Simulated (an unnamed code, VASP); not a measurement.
## One calculation of MnRh, two programs

```
Mn Rh
1.0
     2.95320    0.00000    0.00000
     0.00000    2.95320    0.00000
     0.00000    0.00000    2.95320
Mn Rh
1 1
Direct
  0.00000 0.00000 0.00000
  0.50000 0.50000 0.50000
```

Alike in both runs: functional LDA; k mesh 11 × 11 × 11; occupations gaussian, width 0.15 eV; collinear spin.

The unnamed code relaxed the structure, and its values are those at the end. VASP's run is a single point on that final structure, the one shown.

|  | VASP | unnamed code |
| --- | --- | --- |
| version | VASP 6.6.1 | unnamed code |
| potentials or method | VASP PAW LDA potentials, release 64 (Mn_pv, Rh_pv), cutoff 520 eV | all-electron LAPW, scalar-relativistic |

|  | VASP | unnamed code | unnamed code less VASP |
| --- | --- | --- | --- |
| pressure (GPa) | 0.0 | 0.0 | +0.04 |
| net moment per atom (μB) | 1.96 | 1.97 | +0.013 |
| size of the moment on the site where the two differ most (μB) | 3.19 | 3.23 | +0.049 |

LDA's correlation is that of Perdew and Zunger in VASP and of Perdew and Wang (1992) in the unnamed code. Site moments also hang on the region over which each program counts them. The unnamed code ran all-electron here, and VASP with PAW potentials.

Run times:

- unnamed code: 147 s of wall time on 1 thread of an Arm Neoverse V1, started by `dft run input.yaml --threads 1 --pin off --max-ram 3072MiB --backend cpu --events-out ev --progress --plain --runs-dir out`.

Each run was timed once on a host shared with other jobs, which can slow it. The unnamed code's time covers its whole relaxation, of 6 steps. The unnamed code was a development build. These times show the scale of the cost.
